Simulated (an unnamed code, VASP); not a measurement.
**SnO: VASP beside the unnamed code**

File INCAR:

```
PREC = Accurate
ENCUT = 520
EDIFF = 1E-6
ISMEAR = 0
SIGMA = 0.01
LREAL = False
LASPH = True
NELM = 120
ALGO = Normal
ISIF = 2
LWAVE = False
LCHARG = False
LDIPOL = True
IDIPOL = 3
DIPOL = 0.5 0.5 0.318
GGA = PE
NBANDS = 17
GGA_COMPAT = False
NELMDL = -8
```

File KPOINTS:

```
Automatic mesh
0
Gamma
  12 12 1
```

The input POSCAR:

```
SnO
1.0
    3.3022425358      0.0000000000      0.0000000000
   -1.6511212679      2.8598259255      0.0000000000
    0.0000000000      0.0000000000     25.8029622039
Sn O
1 1
Direct
    0.3333333333      0.6666666667      0.2984939568
    0.6666666667      0.3333333333      0.3370919837
```

Input for the unnamed code:

```yaml
crystal:
  lattice:
    - [3.3022425358, 0.0, 0.0]
    - [-1.6511212679, 2.8598259255, 0.0]
    - [0.0, 0.0, 25.8029622039]
  atoms:
    - { symbol: Sn, position: [0.3333333333, 0.6666666667, 0.2984939568] }
    - { symbol: O, position: [0.6666666667, 0.3333333333, 0.3370919837] }
  periodic: [true, true, false]
kpoints:
  mp_grid: { grid: [12, 12, 1] }
  band_path:
    path:
      - [0.0, 0.0, 0.0]
      - [0.5, 0.0, 0.0]
      - [0.3333333333, 0.3333333333, 0.0]
      - [0.0, 0.5, 0.0]
    npoints: 1
hamiltonian:
  xc: pbe
scf:
  occupations: { method: fixed }
  n_extra_bands: 4
output:
  forces: true
  stress: true
  eigenvalues: true
```

Alike in both runs: task single point; functional PBE; k mesh 12 × 12 × 1; no spin polarisation.

|  | VASP | unnamed code |
| --- | --- | --- |
| version | VASP 6.6.1 | unnamed code |
| potentials or method | VASP PAW PBE potentials, release 64 (Sn_d, O) | plane waves, PAW |
| plane-wave cutoff (eV) | 520 | 420 |
| occupations | gaussian, width 0.01 eV | fixed |
| valence electrons in the cell | 20 | 20 |

```tsv
	VASP	unnamed code	unnamed code less VASP
gap on the k mesh at the Fermi level (eV)	1.60	1.63	+0.028
rms of the force components (eV/Å)	0.284	0.245	-0.0386
```

Atom by atom the forces differ by 0.039 eV/Å (rms over components).

How long it took:

|  | VASP | unnamed code |
| --- | --- | --- |
| wall time | not given | 3.6 s |
| run on | 1 core | 2 threads |
| processor | Intel Xeon Platinum 8375C (Ice Lake) | Arm Neoverse V2 |
| launch command | `mpirun -np 1 vasp_std > vasp.out` | `dft run input.yaml --threads 2 --pin off --max-ram 2764MiB --backend cpu --events-out ev --progress --plain --runs-dir out` |

Each time is that of a single run on a host shared with other jobs, which can slow it. A time includes anything else that the run computed. The unnamed code was a development build. These times show the scale of the cost.
